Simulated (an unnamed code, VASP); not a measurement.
# InAg2F5: VASP beside the unnamed code

```
In Ag F
1.0
     4.57538    0.00000    0.00000
    -2.28769    3.96240    0.00000
     0.00000    0.00000    6.49650
In Ag F
1 2 5
Direct
  0.00000 0.00000 0.50000
  0.33333 0.66667 0.00000
  0.66667 0.33333 0.00000
  0.33333 0.66667 0.68577
  0.66667 0.33333 0.68577
  0.66667 0.33333 0.31423
  0.33333 0.66667 0.31423
  0.00000 0.00000 0.00000
```

Alike in both runs: functional PBE; k mesh 6 × 6 × 4; occupations gaussian, width 0.1 eV; no spin polarisation.

The unnamed code relaxed the structure, and its values are those at the end. VASP's run is a single point on that final structure, the one shown.

```csv
,VASP,unnamed code
version,VASP 6.6.1,unnamed code
potentials or method,"VASP PAW PBE potentials, release 64 (In_d, Ag_sv_GW, F)","scalar-relativistic, plane waves, PAW"
plane-wave cutoff (eV),700,420
valence electrons in the cell,86,86
```

|  | VASP | unnamed code | unnamed code less VASP |
| --- | --- | --- | --- |
| gap on the k mesh at the Fermi level (eV) | none | none | - |
| pressure (GPa) | -0.3 | -0.1 | +0.28 |
| rms of the force components (eV/Å) | 0.008 | 0.006 | -0.0027 |

A gap of «none» marks a metal or a gap that the smearing closes.

Time and hardware:

|  | VASP | unnamed code |
| --- | --- | --- |
| wall time | not given | 18 s |
| run on | 1 core | 1 thread |
| processor | AMD EPYC 7R43 (Zen 3) | AMD EPYC 7B13 (Zen 3) |
| launch command | `mpirun -np 1 vasp_std > vasp.out` | `dft run input.yaml --threads 1 --pin off --max-ram 2560MiB --backend cpu --events-out ev --progress --plain --runs-dir out` |

Each time is that of a single run on a host shared with other jobs, which can slow it. The unnamed code's time covers its whole relaxation, of 3 steps. The unnamed code was a development build.
